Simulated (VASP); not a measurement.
KBr:

```xyz
2
Lattice="0.0000 3.3000 3.3000 3.3000 0.0000 3.3000 3.3000 3.3000 0.0000" Properties=species:S:1:pos:R:3 pbc="T T T"
Br    3.3000    3.3000    3.3000
K     0.0000    0.0000    0.0000
```

```yaml
Program: VASP 6.6.1
Task: relaxation of cell and atoms
Functional: RPBE
Dispersion: D4
Potentials_or_basis: VASP PAW PBE potentials, release 64 (Br, K_sv)
Cutoff: 600 eV
k_mesh: 7 × 7 × 7
Occupations: fermi-dirac, width 0.05 eV
Spin: no spin polarisation
```

At the start: pressure 1.1 GPa; volume 35.94 Å³/atom.

Task: Where does the relaxation end?

Result: Over 4 steps the energy falls by 8.2 meV/atom and the volume is 38.61 Å³/atom (+7.4 %); space group Fm-3m (No. 225, to 0.1 Å) before and after.

The path:
| step | energy change (eV) | largest force (eV/Å) | pressure (GPa) | volume (Å³) |
| --- | --- | --- | --- | --- |
| 1 | 0.0000 | 0.0000 | 1.06 | 71.87 |
| 2 | -0.0122 | 0.0000 | 0.51 | 74.38 |
| 3 | -0.0163 | 0.0000 | -0.09 | 77.72 |
| 4 | -0.0165 | 0.0000 | 0.00 | 77.22 |

Final structure:
```
Br K
1.0
     0.00000    3.37980    3.37980
     3.37980    0.00000    3.37980
     3.37980    3.37980    0.00000
Br K
1 1
Direct
  0.50000 0.50000 0.50000
  0.00000 0.00000 0.00000
```

Caveat: the PAW data sets were made with another functional, which shifts forces and pressure a little.

Run time: the RPBE+D4 cell relaxation behind this (2 atoms in its input) took 41 s of wall time on one MPI rank of Intel Xeon 6975P-C (Granite Rapids). The command was `mpirun -np 1 vasp_std > vasp.out`. The host was shared with other jobs, which can slow a run.
